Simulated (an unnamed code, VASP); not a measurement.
**One calculation of C, two programs**

INCAR

```
PREC = Accurate ; ENCUT = 600
EDIFF = 1E-6 ; ISMEAR = 0
SIGMA = 0.1 ; LREAL = F
LASPH = T ; NELM = 120
ALGO = Normal ; ISIF = 2
LWAVE = F ; LCHARG = F
GGA = PE ; NBANDS = 16
GGA_COMPAT = F
```

File KPOINTS:

```
regular mesh
0
Gamma
  6 6 8
```

The input POSCAR:

```
C
1.0
    2.9819006800      0.0000000000      0.0000000000
    0.0000000000      2.9819006800      0.0000000000
    0.0000000000      0.0000000000      2.3021383400
C
4
Direct
    0.3384865200      0.0000000000      0.7500000000
    0.6615134800      0.0000000000      0.2500000000
    0.0000000000      0.3384865200      0.0000000000
    0.0000000000      0.6615134800      0.5000000000
```

Input for the unnamed code:

```yaml
crystal:
  lattice:
    - [2.98190068, 0.0, 0.0]
    - [0.0, 2.98190068, 0.0]
    - [0.0, 0.0, 2.30213834]
  atoms:
    - { symbol: C, position: [0.33848652, 0.0, 0.75] }
    - { symbol: C, position: [0.66151348, 0.0, 0.25] }
    - { symbol: C, position: [0.0, 0.33848652, 0.0] }
    - { symbol: C, position: [0.0, 0.66151348, 0.5] }
basis:
  ecutwfc: 420
kpoints:
  mp_grid: { grid: [6, 6, 8] }
hamiltonian:
  xc: pbe
scf:
  occupations: { method: gaussian, width: 0.1 }
  lower_state_search: "off"
output:
  forces: true
  stress: true
  eigenvalues: true
```

Alike in both runs: task single point; functional PBE; k mesh 6 × 6 × 8; occupations gaussian, width 0.1 eV; no spin polarisation.

```csv
,VASP,unnamed code
version,VASP 6.6.1,unnamed code
potentials or method,"VASP PAW PBE potentials, release 64 (C)","scalar-relativistic, plane waves, PAW"
plane-wave cutoff (eV),600,420
valence electrons in the cell,16,16
```

The unnamed code gave:

```
gap on the k mesh at the Fermi level (eV) : 0.66
least direct gap on the mesh (eV)         : 4.42
rms of the force components (eV/Å)        : 1.541
```

Problem. Which values does VASP return?

Solution. gap on the k mesh at the Fermi level (eV): 0.64; least direct gap on the mesh (eV): 4.41; rms of the force components (eV/Å): 1.541.

Atom by atom the forces differ by 0.000 eV/Å (rms over components).

Cost of the runs:

|  | unnamed code | VASP |
| --- | --- | --- |
| wall time | 1.3 s | not given |
| run on | 1 thread | 1 core |
| processor | Arm Neoverse V1 | Intel Xeon 6975P-C (Granite Rapids) |
| launch command | `dft run input.yaml --threads 1 --pin off --max-ram 2560MiB --backend cpu --events-out ev --progress --plain --runs-dir out` | `mpirun -np 1 vasp_std > vasp.out` |

Each run was timed once on a shared host, so it is rough. A time includes anything else that the run computed. The unnamed code was a development build.
